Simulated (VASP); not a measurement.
Nb:

```xyz
1
Lattice="-1.6640 1.6640 1.6640 1.6640 -1.6640 1.6640 1.6640 1.6640 -1.6640" Properties=species:S:1:pos:R:3 pbc="T T T"
Nb    0.0000    0.0000    0.0000
```

```yaml
Program: VASP 6.6.1
Task: relaxation of cell and atoms
Functional: LDA
Potentials_or_basis: VASP PAW LDA potentials, release 64 (Nb_sv)
Cutoff: 500 eV
k_mesh: 20 × 20 × 20
Occupations: gaussian, width 0.2 eV
Spin: no spin polarisation
```

At the start: pressure -12.4 GPa; volume 18.43 Å³/atom.

**Question.** Where does the relaxation end?

**Answer.** Over 7 steps the energy falls by 53.6 meV/atom and the volume is 17.12 Å³/atom (-7.1 %); space group Im-3m (No. 229, to 0.1 Å) before and after.

The path:
| step | energy change (eV) | largest force (eV/Å) | pressure (GPa) | volume (Å³) |
| --- | --- | --- | --- | --- |
| 1 | 0.0000 | 0.0000 | -12.37 | 18.43 |
| 2 | 0.1632 | 0.0000 | 34.68 | 14.89 |
| 3 | -0.0534 | 0.0000 | -0.68 | 17.18 |
| 4 | -0.0535 | 0.0000 | -0.10 | 17.13 |
| 5 | -0.0535 | 0.0000 | 0.19 | 17.10 |
| 6 | -0.0535 | 0.0000 | -0.29 | 17.14 |
| 7 | -0.0536 | 0.0000 | 0.00 | 17.12 |

Final structure:
```
Nb
1.0
    -1.62351    1.62351    1.62351
     1.62351   -1.62351    1.62351
     1.62351    1.62351   -1.62351
Nb
1
Direct
  0.00000 0.00000 0.00000
```

Timing: the LDA cell relaxation behind this took 3.6 min of wall time on one MPI rank of Intel Xeon 8481C. Command: `mpirun -np 1 vasp_std > vasp.out`. The host was shared, so the time is rough.
